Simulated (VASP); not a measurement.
A run of VASP 6.6.1 is set up as follows.

File INCAR:

```
PREC = Accurate ; ENCUT = 400
EDIFF = 1E-6 ; ISMEAR = 0
SIGMA = 0.1 ; LREAL = False
LASPH = True ; NELM = 120
ALGO = Normal ; ISIF = 2
LWAVE = False ; LCHARG = False
LDIPOL = True ; IDIPOL = 3
DIPOL = 0.5 0.5 0.500 ; GGA = PE
IVDW = 12 ; NBANDS = 12
GGA_COMPAT = False ; NELMDL = -8
```

Contents of KPOINTS:

```
regular mesh
0
Gamma
  6 6 1
```

File POSCAR:

```
As
1.0
    3.7828760061      0.0000000000      0.0000000000
   -1.8914380030      3.2760667206      0.0000000000
    0.0000000000      0.0000000000     28.5738425880
As
2
Direct
    0.3333333333      0.6666666667      0.4774807800
    0.6666666667      0.3333333333      0.5225192200
```

Potentials or basis: VASP PAW PBE potentials, release 64 (As).

Command:

```bash
$ cat potpaw_PBE.64/As/POTCAR > POTCAR
$ mpirun -np 1 vasp_std > vasp.out
```

(1) Estimate the largest force.

(2) Estimate the band gap on the k mesh.

(3) Predict the dispersion energy per atom.

Answers

(1) 0.710 eV/Å.

(2) 0.82 eV (least direct gap 0.84 eV).

(3) -0.189 eV.

Caveat: the cell differs from its parent crystal (a layer taken out of the bulk).

Cost: the PBE+D3(BJ) single point behind this (2 atoms in its input) took 40 s on one MPI rank of Intel Xeon 8481C. The host was shared with other jobs, which can slow a run.
